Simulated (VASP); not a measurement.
# SmZn3I2 (I4/mmm) in VASP: a series of runs

Runs on SmZn3I2. Level: PBE. Tasks: relaxation of cell and atoms.

Program: VASP 6.6.1. These are calculated values, not measurements. Logs are shortened: lines on timing, memory, paths and dates and some standing lists are left out, and cuts for length are marked.

## (1) The cell of the first run

It takes space group I4/mmm (No. 139, tetragonal). The conventional cell has a = 6.335 Å, b = 6.335 Å, c = 8.680 Å, α = 90.00°, β = 90.00°, γ = 90.00°. Sm (site symmetry 4/mmm) has 2 Zn at 2.38 Å within 3.1 Å. Zn (site symmetry 4mm) has 1 Zn at 1.96 Å and 1 Sm at 2.38 Å within 2.6 Å. Zn (site symmetry 4/mmm) has 2 Zn at 1.96 Å within 2.6 Å. Within 4.5 Å of I (site symmetry -4m2) lie 8 Zn at 3.17 to 3.84 Å and 4 Sm at 3.84 Å and 6 I at 4.34 to 4.48 Å.

The cell was generated, and may not be a known phase.

## (2) Relaxation of cell and atoms, PBE

The input, INCAR:

```
  ALGO = Normal
  EDIFF = 1E-7
  EDIFFG = -0.08
  ENCUT = 500
  GGA = PE
  GGA_COMPAT = False
  IBRION = 2
  ISIF = 3
  ISMEAR = 0
  LASPH = True
  LCHARG = False
  LMAXMIX = 6
  LREAL = False
  LWAVE = False
  NELM = 200
  NELMIN = 4
  NSW = 36
  PREC = Accurate
  SIGMA = 0.2
```

The input, KPOINTS:

```
k-points
0
Gamma
  4 4 4
```

The input, POSCAR:

```
SmZn3I2
1.0
   -3.1676890800      3.1676890800      4.3398746200
    3.1676890800     -3.1676890800      4.3398746200
    3.1676890800      3.1676890800     -4.3398746200
Sm Zn I
1 3 2
Direct
    0.0000000000      0.0000000000      0.0000000000
    0.7253483700      0.7253483700      0.0000000000
    0.2746516300      0.2746516300      0.0000000000
    0.5000000000      0.5000000000      0.0000000000
    0.7500000000      0.2500000000      0.5000000000
    0.2500000000      0.7500000000      0.5000000000
```

Potentials or basis: VASP PAW PBE potentials, release 64 (Sm_3, Zn, I), 4f in core.

The run is started by

```console
> cat potpaw_PBE.64/Sm_3/POTCAR potpaw_PBE.64/Zn/POTCAR potpaw_PBE.64/I/POTCAR > POTCAR
> mpirun -np 1 vasp_std > vasp.out
```

OUTCAR:

```text
EDIFF = 1E-7
   EDIFFG = -0.08
   ENCUT = 500
   GGA = PE
   IBRION = 2
   ISIF = 3
   ISMEAR = 0
   LASPH = True
   LREAL = False
   NELM = 200
   NELMIN = 4
   NSW = 36
   PREC = Accurate

 ion  position               nearest neighbor table
   1  0.000  0.000  0.000-   2 2.38   3 2.38
   2  0.725  0.725  0.000-   4 1.96   1 2.38   6 3.17   5 3.17   5 3.17   6 3.17
   3  0.275  0.275  0.000-   4 1.96   1 2.38   5 3.17   6 3.17   6 3.17   5 3.17
   4  0.500  0.500  0.000-   2 1.96   3 1.96
   5  0.750  0.250  0.500-   3 3.17   2 3.17   3 3.17   2 3.17
   6  0.250  0.750  0.500-   3 3.17   2 3.17   3 3.17   2 3.17

  LATTYP: Found a body centered tetragonal cell.
 ALAT       =     6.3353781600
 C/A-ratio  =     1.3700443795

  Lattice vectors:

 A1 = (  -3.1676890800,   3.1676890800,   4.3398746200)
 A2 = (   3.1676890800,  -3.1676890800,   4.3398746200)
 A3 = (   3.1676890800,   3.1676890800,  -4.3398746200)

Analysis of symmetry for initial positions (statically):
=====================================================================
 Subroutine PRICEL returns:
 Original cell was already a primitive cell.

 Routine SETGRP: Setting up the symmetry group for a
 body centered tetragonal supercell.

 Subroutine GETGRP returns: Found 16 space group operations
 (whereof 16 operations were pure point group operations)
 out of a pool of 16 trial point group operations.

The static configuration has the point symmetry D_4h.

Analysis of symmetry for dynamics (positions and initial velocities):
=====================================================================
 Subroutine PRICEL returns:
 Original cell was already a primitive cell.

 Routine SETGRP: Setting up the symmetry group for a
 body centered tetragonal supercell.

 Subroutine GETGRP returns: Found 16 space group operations
 (whereof 16 operations were pure point group operations)
 out of a pool of 16 trial point group operations.

The dynamic configuration has the point symmetry D_4h.

 Subroutine INISYM returns: Found 16 space group operations
 (whereof 16 operations are pure point group operations),
 and found     1 'primitive' translations

----------------------------------------------------------------------------------------

                                     Primitive cell

  volume of cell :     174.1896

  direct lattice vectors                    reciprocal lattice vectors
    -3.167689080  3.167689080  4.339874620     0.000000000  0.157843774  0.115210702
     3.167689080 -3.167689080  4.339874620     0.157843774  0.000000000  0.115210702
     3.167689080  3.167689080 -4.339874620     0.157843774  0.157843774  0.000000000

  length of vectors
     6.237228546  6.237228546  6.237228546     0.195417918  0.195417918  0.223224806

  position of ions in fractional coordinates (direct lattice)
     0.000000000  0.000000000  0.000000000
     0.725348370  0.725348370  0.000000000
     0.274651630  0.274651630  0.000000000
     0.500000000  0.500000000  0.000000000
     0.750000000  0.250000000  0.500000000
     0.250000000  0.750000000  0.500000000

  ion indices of the primitive-cell ions
   primitive index   ion index
                 1           1
                 2           2
                 3           3
                 4           4
                 5           5
                 6           6

----------------------------------------------------------------------------------------

 KPOINTS: k-points

Automatic generation of k-mesh.
 Grid dimensions read from file:
 generate k-points for:    4    4    4

 Generating k-lattice:

  Cartesian coordinates                     Fractional coordinates (reciprocal lattice)
     0.000000000  0.039460944  0.028802675     0.250000000 -0.000000000  0.000000000
     0.039460944  0.000000000  0.028802675    -0.000000000  0.250000000  0.000000000
     0.039460944  0.039460944  0.000000000     0.000000000  0.000000000  0.250000000

  Length of vectors
     0.048854480  0.048854480  0.055806202

  Shift w.r.t. Gamma in fractional coordinates (k-lattice)
     0.000000000  0.000000000  0.000000000

 Subroutine IBZKPT returns following result:
 ===========================================

 Found     13 irreducible k-points:

 Following reciprocal coordinates:
            Coordinates               Weight
  0.000000  0.000000  0.000000      1.000000
  0.250000 -0.000000  0.000000      8.000000
  0.500000 -0.000000  0.000000      4.000000
  0.250000  0.250000  0.000000      8.000000
  0.500000  0.250000  0.000000     16.000000
 -0.250000  0.250000  0.000000      4.000000
  0.500000  0.500000  0.000000      2.000000
  0.250000  0.250000  0.250000      2.000000
 -0.250000  0.250000  0.250000      4.000000
  0.500000  0.500000  0.250000      4.000000
 -0.250000  0.500000  0.250000      8.000000
 -0.250000 -0.250000  0.250000      2.000000
  0.500000  0.500000  0.500000      1.000000
   k-points           NKPTS =     13   k-points in BZ     NKDIM =     13   number of bands    NBANDS=     36
   number of dos      NEDOS =    301   number of ions     NIONS =      6
   total plane-waves  NPLWV = 110592
   dimension x,y,z NGX =    48 NGY =   48 NGZ =   48
   dimension x,y,z NGXF=    96 NGYF=   96 NGZF=   96
   ions per type =               1   3   2
   NGX,Y,Z   is equivalent  to a cutoff of  12.79, 12.79, 12.79 a.u.
   NGXF,Y,Z  is equivalent  to a cutoff of  25.59, 25.59, 25.59 a.u.
 SYSTEM =  unknown system
   PREC   = accura    normal or accurate (medium, high low for compatibility)
   ISTART =      0    job   : 0-new  1-cont  2-samecut
   ICHARG =      2    charge: 1-file 2-atom 10-const
   ISPIN  =      1    spin polarized calculation?
   LNONCOLLINEAR =      F non collinear calculations
   LSORBIT =      F    spin-orbit coupling
   LASPH  =      T    aspherical Exc in radial PAW
   ENCUT  =  500.0 eV  36.75 Ry    6.06 a.u.  11.37 11.37 11.37*2*pi/ulx,y,z
   NELM   =    200;   NELMIN=  4; NELMDL= -5     # of ELM steps
   EDIFF  = 0.1E-06   stopping-criterion for ELM
   LREAL  =      F    real-space projection
   EDIFFG = -.8E-01   stopping-criterion for IOM
   NSW    =     36    number of steps for IOM
   IBRION =      2    ionic relax: 0-MD 1-quasi-New 2-CG
   NFREE  =      1    steps in history (QN), initial steepest desc. (CG)
   ISIF   =      3    stress and relaxation
   ISYM   =      2    0-nonsym 1-usesym 2-fastsym
   POTIM  = 0.5000    time-step for ionic-motion
   TEBEG  =    0.0;   TEEND  =   0.0 temperature during run
   PSTRESS=    0.0 pullay stress
   NELECT =      61.0000    total number of electrons
   NUPDOWN=      -1.0000    fix difference up-down
   EMIN   =  10.00;   EMAX   =-10.00  energy-range for DOS
   EFERMI =   0.00;   METHOD = LEGACY
   ISMEAR =     0;   SIGMA  =   0.20  broadening in eV -4-tet -1-fermi 0-gaus
   EFERMI_NEDOS =   21; number of points for ismear=-14 and -15
   IALGO  =     38    algorithm
   IMIX   =      4    mixing-type and parameters
     AMIX     =   0.40;   BMIX     =  1.00
     AMIX_MAG =   1.60;   BMIX_MAG =  1.00
  volume/ion in A,a.u.               =      29.03       195.91
  Fermi-wavevector in a.u.,A,eV,Ry     =   1.153924  2.180601 18.116722  1.331541
  Thomas-Fermi vector in A             =   2.290565
   LORBIT       =      0    0 simple, 1 ext, 2 COOP (PROOUT), +10 PAW based schemes
   GGA     = PE    functional components
   LHFCALC =     F    Hartree Fock is set to
   AEXX    =    0.0000 exact exchange contribution
   IVDW    =     0    specifies the selected vdW correction
   LEPSILON=     F    determine dielectric tensor
   LRPA    =     F    only Hartree local field effects (RPA)
 conjugate gradient relaxation of ions
 non-spin polarized calculation
 Gauss-broadening in eV      SIGMA  =   0.20
  energy-cutoff  :      500.00
  volume of cell :      174.19
 maximum number of plane-waves:      4464
 NGX is ok and might be reduce to    48
   NGX = 23   NGY = 23   NGZ = 23

--------------------------------------- Ionic step        1  -------------------------------------------

 number of electron      61.0000007 magnetization

 Free energy of the ion-electron system (eV)
  ---------------------------------------------------
  ext. energy  EPLUGINS =         0.00000000
  ---------------------------------------------------
  free energy    TOTEN  =        -6.44905692 eV

  energy without entropy =       -6.40203866  energy(sigma->0) =       -6.42554779

------------------------ aborting loop because EDIFF is reached ----------------------------------------

  FORCE on cell =-STRESS in cart. coord.  units (eV):
  Direction    XX          YY          ZZ          XY          YZ          ZX
  --------------------------------------------------------------------------------------
  -------------------------------------------------------------------------------------
  Total       -0.6972844     -0.6972844     42.9570817      0.0000000      0.0000000      0.0000000
  in kB       -6.4135463     -6.4135463    395.1146049      0.0000000      0.0000000      0.0000000
  external PRESSURE =     127.4291708 kB  Pullay stress =       0.0000000 kB

 VOLUME and BASIS-vectors are now :
 -----------------------------------------------------------------------------
  energy-cutoff  :      500.00
  volume of cell :      174.19
      direct lattice vectors                 reciprocal lattice vectors
    -3.167689080  3.167689080  4.339874620     0.000000000  0.157843774  0.115210702
     3.167689080 -3.167689080  4.339874620     0.157843774  0.000000000  0.115210702
     3.167689080  3.167689080 -4.339874620     0.157843774  0.157843774  0.000000000

 POSITION                                       TOTAL-FORCE (eV/Angst)
 -----------------------------------------------------------------------------------
      0.00000      0.00000      0.00000         0.000000      0.000000     -0.000000
      0.00000      0.00000      6.29584         0.000000      0.000000      2.673738
      0.00000      0.00000      2.38391        -0.000000     -0.000000     -2.673738
      0.00000      0.00000      4.33987         0.000000      0.000000     -0.000000
      0.00000      3.16769      2.16994         0.000000      0.000000     -0.000000
      3.16769      0.00000      2.16994         0.000000      0.000000     -0.000000
 -----------------------------------------------------------------------------------
    total drift:                               -0.000000     -0.000000      0.000000
[... 230 lines left out ...]
 POSITION                                       TOTAL-FORCE (eV/Angst)
 -----------------------------------------------------------------------------------
      0.00000      0.00000      0.00000         0.000000      0.000000      0.000000
      0.00000      0.00000      7.71458        -0.000000     -0.000000     -0.074802
      0.00000      0.00000      2.91123        -0.000000     -0.000000      0.074802
      0.00000      0.00000      5.31291         0.000000      0.000000      0.000000
      0.00000      3.10641      2.65645         0.000000      0.000000      0.000000
      3.10641      0.00000      2.65645         0.000000      0.000000      0.000000
 -----------------------------------------------------------------------------------
    total drift:                                0.000000      0.000000     -0.000000

  FREE ENERGIE OF THE ION-ELECTRON SYSTEM (eV)
  ---------------------------------------------------
  free  energy   TOTEN  =        -9.9095643564 eV

  energy  without entropy=       -9.8173694870  energy(sigma->0) =       -9.86346692

--------------------------------------- Ionic step        8  -------------------------------------------

 number of electron      60.9999991 magnetization

 Free energy of the ion-electron system (eV)
  ---------------------------------------------------
  ext. energy  EPLUGINS =         0.00000000
  ---------------------------------------------------
  free energy    TOTEN  =        -9.92101662 eV

  energy without entropy =       -9.83155834  energy(sigma->0) =       -9.87628748

 E-fermi :   2.8846     XC(G=0):  -8.5513

 val. band max:        2.8575870896   @ k =   0.5000   0.2500   0.0000
 cond. band min:       2.9392768507   @ k =  -0.2500   0.2500   0.2500
 fundamental gap:      0.0816897611
 Fermi energy:         2.8845820443

 k-point     1 :       0.0000    0.0000    0.0000
  band No.  band energies     occupation
      1     -40.3505      2.00000
      2     -19.7818      2.00000
      3     -19.7818      2.00000
      4     -19.4088      2.00000
      5     -10.9084      2.00000
      6     -10.4967      2.00000
[... 28 lines left out ...]
     35       4.2126      0.00000
     36       4.2140      0.00000
[... 479 lines left out ...]
 VOLUME and BASIS-vectors are now :
 -----------------------------------------------------------------------------
  energy-cutoff  :      500.00
  volume of cell :      200.31
      direct lattice vectors                 reciprocal lattice vectors
    -3.090181013  3.090181013  5.244193999     0.000000000  0.161802819  0.095343536
     3.090181013 -3.090181013  5.244193999     0.161802819  0.000000000  0.095343536
     3.090181013  3.090181013 -5.244193999     0.161802819  0.161802819  0.000000000

 POSITION                                       TOTAL-FORCE (eV/Angst)
 -----------------------------------------------------------------------------------
      3.09018      3.09018     -5.24419         0.000000      0.000000      0.000000
      0.00000      0.00000      7.60147        -0.000000     -0.000000      0.073050
      0.00000      0.00000      2.88692        -0.000000     -0.000000     -0.073050
      3.09018      3.09018      0.00000         0.000000      0.000000      0.000000
      0.00000      3.09018      2.62210         0.000000      0.000000      0.000000
      3.09018      0.00000      2.62210         0.000000      0.000000      0.000000
 -----------------------------------------------------------------------------------
    total drift:                               -0.000000      0.000000     -0.000000

  FREE ENERGIE OF THE ION-ELECTRON SYSTEM (eV)
  ---------------------------------------------------
  free  energy   TOTEN  =        -9.9210166200 eV

  energy  without entropy=       -9.8315583398  energy(sigma->0) =       -9.87628748

 reached required accuracy - stopping structural energy minimisation
```

Run time: 8.3 min. Hardware: 1 thread of Intel Xeon 6975P-C (Granite Rapids), shared host; peak memory 0.39 GiB.

Results:

| Item | Value |
| --- | --- |
| Free energy | -9.9210 eV |
| Relaxed volume | 33.39 Å³/atom |
| Relaxed cell | a = 6.826 Å, b = 6.826 Å, c = 6.826 Å, α = 126.17°, β = 126.17°, γ = 79.61° |
| Space group after relaxing (to 0.1 Å) | I4/mmm (No. 139) |
| Energy gained by relaxing | 578.7 meV/atom |
| Ionic steps | 8 |
| Pressure after relaxing | 0.0 GPa |
| Largest force after relaxing | 0.073 eV/Å |
| Band gap on the k mesh | zero (an odd number of electrons rules out a gap without spin polarisation) |

Forces on the atoms (eV/Å):
```
Sm   0.000  0.000  0.000
Zn   0.000  0.000  0.073
Zn   0.000  0.000 -0.073
Zn   0.000  0.000  0.000
I    0.000  0.000  0.000
I    0.000  0.000  0.000
```

Step by step:
| step | energy change (eV) | largest force (eV/Å) | pressure (GPa) | volume (Å³) |
| --- | --- | --- | --- | --- |
| 1 | 0.0000 | 2.6737 | 12.74 | 174.19 |
| 2 | -2.8146 | 0.3780 | -2.28 | 231.73 |
| 3 | -3.3511 | 0.9026 | -0.01 | 206.57 |
| 4 | -3.3509 | 0.8943 | -0.44 | 209.43 |
| 5 | -3.3539 | 0.9004 | -0.27 | 208.24 |
| 6 | -3.4208 | 0.5616 | -0.44 | 207.04 |
| 7 | -3.4605 | 0.0748 | -0.59 | 205.07 |
| 8 | -3.4720 | 0.0730 | -0.02 | 200.31 |

Final structure:
```cif
data_structure
_symmetry_space_group_name_H-M 'P 1'
_symmetry_Int_Tables_number 1
_cell_length_a 6.8264
_cell_length_b 6.8264
_cell_length_c 6.8264
_cell_angle_alpha 126.169
_cell_angle_beta 126.169
_cell_angle_gamma 79.611
_cell_volume 200.31
loop_
_atom_site_label
_atom_site_type_symbol
_atom_site_fract_x
_atom_site_fract_y
_atom_site_fract_z
_atom_site_occupancy
Sm1 Sm 0.00000 0.00000 0.00000 1
Zn1 Zn 0.72475 0.72475 0.00000 1
Zn2 Zn 0.27525 0.27525 0.00000 1
Zn3 Zn 0.50000 0.50000 0.00000 1
I1 I 0.75000 0.25000 0.50000 1
I2 I 0.25000 0.75000 0.50000 1
```

Caveat: spin-orbit coupling is left out, which moves the levels of the heavy elements; the 4f electrons are frozen in the core, so they carry no moment and show no levels; the run has no spin polarisation; the relaxation stopped at a loose force limit of 0.08 eV/Å, so its end isn't a converged minimum. Spin polarisation is off, so any magnetic state and its effect on volume and gap are missing.

[end of part 1 of 2]

The gap in the log of VASP goes by the Fermi energy; the results here count the filled bands.